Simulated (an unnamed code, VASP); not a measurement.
## Two plane-wave programs on Pb

Contents of POSCAR:

```
Pb
1.0
    5.7889336023      0.0000000000      0.0000000000
   -2.8944668012      5.0133635604      0.0000000000
    0.0000000000      0.0000000000      3.4935229701
Pb
3
Direct
    1.0000000000      1.0000000000      0.0000000000
    0.3333333333      0.6666666667      0.5000000000
    0.6666666667      0.3333333333      0.5000000000
```

The input INCAR.step1:

```
PREC = Accurate ; ENCUT = 520
ISMEAR = -1 ; SIGMA = 0.1
LREAL = F ; LASPH = T
NELM = 100 ; NBANDS = 28
GGA = PE ; ALGO = Normal
EDIFF = 1E-4 ; LWAVE = T
LCHARG = F
```

The input INCAR.step2:

```
PREC = Accurate ; ENCUT = 520
EDIFF = 1E-6 ; ISMEAR = -1
SIGMA = 0.1 ; LREAL = F
LASPH = T ; NELM = 100
ALGO = Normal ; ISIF = 2
LWAVE = F ; LCHARG = F
METAGGA = R2SCAN ; LMIXTAU = T
NBANDS = 28 ; ISTART = 1
```

KPOINTS

```
Automatic mesh
0
Gamma
  7 7 10
```

Input for the unnamed code:

```yaml
crystal:
  lattice:
    - [5.7889336023, 0.0, 0.0]
    - [-2.8944668012, 5.0133635604, 0.0]
    - [0.0, 0.0, 3.4935229701]
  atoms:
    - { symbol: Pb, position: [1.0, 1.0, 0.0] }
    - { symbol: Pb, position: [0.3333333333, 0.6666666667, 0.5] }
    - { symbol: Pb, position: [0.6666666667, 0.3333333333, 0.5] }
hamiltonian:
  xc: r2scan
  pseudopotentials:
    kind: paw
    paw:
      Pb: "pseudopotentials/Pb.paw"
basis:
  ecutwfc: 500
  fft_grid_basis: typed
kpoints:
  mp_grid: { grid: [7, 7, 10], shift: [0, 0, 0] }
magnetization:
  spin_polarized: false
scf:
  occupations: { method: fermi_dirac, width: 0.1 }
  lower_state_search: "off"
output:
  stress: true
```

Alike in both runs: task single point; functional r2SCAN; k mesh 7 × 7 × 10; occupations fermi-dirac, width 0.1 eV; no spin polarisation.

|  | VASP | unnamed code |
| --- | --- | --- |
| version | VASP 6.6.1 | unnamed code |
| potentials or method | VASP PAW PBE potentials, release 64 (Pb_d) | plane waves (500 eV) with PAW, scalar-relativistic |
| plane-wave cutoff (eV) | 520 | 500 |
| valence electrons in the cell | 42 | 42 |

|  | VASP | unnamed code | unnamed code less VASP |
| --- | --- | --- | --- |
| pressure (GPa) | -2.7 | -2.7 | +0.02 |
| traceless stress, the component that is largest in VASP (GPa) | -0.56 | -0.56 | +0.002 |

VASP's potentials were made for PBE, not for r2SCAN.

Spin-orbit coupling is off throughout.

Run times:

- unnamed code: 28 s of wall time on 1 thread of an Intel Xeon Platinum 8259CL (Skylake/Cascade Lake), started by `dft run input.yaml --threads 1 --pin off --max-ram 3584MiB --backend cpu --events-out ev --progress --plain --runs-dir out`.

Each time is that of a single run on a host shared with other jobs, which can slow it. A run may also have computed things that aren't shown. The unnamed code was a development build. These times show the scale of the cost.
